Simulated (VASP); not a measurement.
Write the native input for VASP 6.6.1 that does the following.

```yaml
Task: single point
Functional: PBE
Potentials_or_basis: VASP PAW PBE potentials, release 64 (Na_pv, Ir, F)
Cutoff: 520 eV
k_mesh: 6 × 6 × 3
Occupations: fermi-dirac, width 0.1 eV
Spin: no spin polarisation
Dipole_correction: no
Further_INCAR_settings: ALGO = Normal; EDIFF = 1e-06; NBANDS = 48
```

The structure of NaIrF3 lies in POSCAR:

```
NaIrF3
1.0
    3.6885268046     -0.0000001788      0.0000000000
    1.8442631585     -5.0286778430      0.0000000000
    0.0000000000      0.0000000000     -7.2434675797
Na Ir F
2 2 6
Direct
    0.7499278994      0.5001442011      0.7500000000
    0.2500721006      0.4998557989      0.2500000000
    0.0000000000      0.0000000000      0.0000000000
    0.0000000000      0.0000000000      0.5000000000
    0.0978875589      0.8042248822      0.7500000000
    0.9021124411      0.1957751178      0.2500000000
    0.6173851948      0.7652296104      0.0377830351
    0.3826148052      0.2347703896      0.5377830351
    0.3826148052      0.2347703896      0.9622169649
    0.6173851948      0.7652296104      0.4622169649
```

The input as run:

INCAR

```
SYSTEM = NaIrF3
PREC = Accurate
ENCUT = 520
EDIFF = 1E-6
ISMEAR = -1
SIGMA = 0.1
LREAL = .False.
LASPH = .True.
NELM = 80
ALGO = Normal
ISIF = 2
LWAVE = .False.
LCHARG = .False.
GGA = PE
NBANDS = 48
```

KPOINTS

```
Automatic mesh
0
Gamma
  6 6 3
  0 0 0
```

Potentials or basis: VASP PAW PBE potentials, release 64 (Na_pv, Ir, F).

Run with:

```bash
$ cat potpaw_PBE.64/Na_pv/POTCAR potpaw_PBE.64/Ir/POTCAR potpaw_PBE.64/F/POTCAR > POTCAR
$ mpirun -np 1 vasp_std > vasp.out
```

Results of the run:

The pressure is 0.1 GPa and the largest force is 0.066 eV/Å. The band gap on the k mesh is zero (bands 37 and 38 overlap by 0.95 eV).

Caveat: spin-orbit coupling is left out, which moves the levels of the heavy elements.

Wall time 110 s on 1 thread of Intel(R) Xeon(R) 6975P-C (Granite Rapids) (shared host), peak memory 0.3 GiB.
